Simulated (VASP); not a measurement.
Set up this calculation in VASP 6.6.1, as the native input.

```yaml
Task: single point
Functional: PBEsol
Potentials_or_basis: VASP PAW PBE potentials, release 64 (Hg, Te)
Cutoff: 520 eV
k_mesh: 10 × 10 × 10
Occupations: gaussian, width 0.1 eV
Spin: no spin polarisation
Dipole_correction: no
Further_INCAR_settings: ALGO = Normal; EDIFF = 1e-07; NBANDS = 16
```

The structure of HgTe lies in POSCAR:

```
HgTe
1.0
    0.0000000000      3.0433610265      3.0944103975
    3.0264676542      0.0266786044      3.0677317932
    3.0264676542      3.0166824221      0.0266786044
Hg Te
1 1
Direct
    0.0219314269      0.0068608271     -0.0068608271
    0.4780685731      0.4931391729      0.5068608271
```

This cell differs from its parent crystal: strained and its atoms moved.

The input as run:

INCAR

```
PREC     = Accurate       # precision mode
ENCUT    = 520            # plane-wave cutoff, eV
EDIFF    = 1E-7           # SCF threshold, eV
ISMEAR   = 0              # smearing method
SIGMA    = 0.1            # smearing width, eV
LREAL    = F              # projectors in reciprocal space
LASPH    = T              # aspherical terms in the spheres
NELM     = 60             # most SCF steps
ALGO     = Normal         # electronic algorithm
ISIF     = 2              # what is computed and relaxed
LWAVE    = F              # write WAVECAR
LCHARG   = T              # write CHGCAR
GGA      = PS             # functional
LELF     = T              # ELF
LVHAR    = T            
NBANDS   = 16             # bands
```

KPOINTS

```
regular mesh
0
Gamma
  10 10 10
```

Potentials or basis: VASP PAW PBE potentials, release 64 (Hg, Te).

Command:

```console
$ cat potpaw_PBE.64/Hg/POTCAR potpaw_PBE.64/Te/POTCAR > POTCAR
$ mpirun -np 1 vasp_std > vasp.out
```

Results of the run:

The pressure is -1.1 GPa, the largest force is 0.374 eV/Å and the band gap on the k mesh is zero (band 9 reaches 4.71 eV, above the bottom of band 10 at 2.15 eV).

Caveat: the cell differs from its parent crystal (strained and its atoms moved); the PAW data sets were made with another functional, which shifts forces and pressure a little; spin-orbit coupling is left out, which moves the levels of the heavy elements.

Wall time 110 s on 1 thread of Intel Xeon 6975P-C (shared host), peak memory 0.38 GiB.
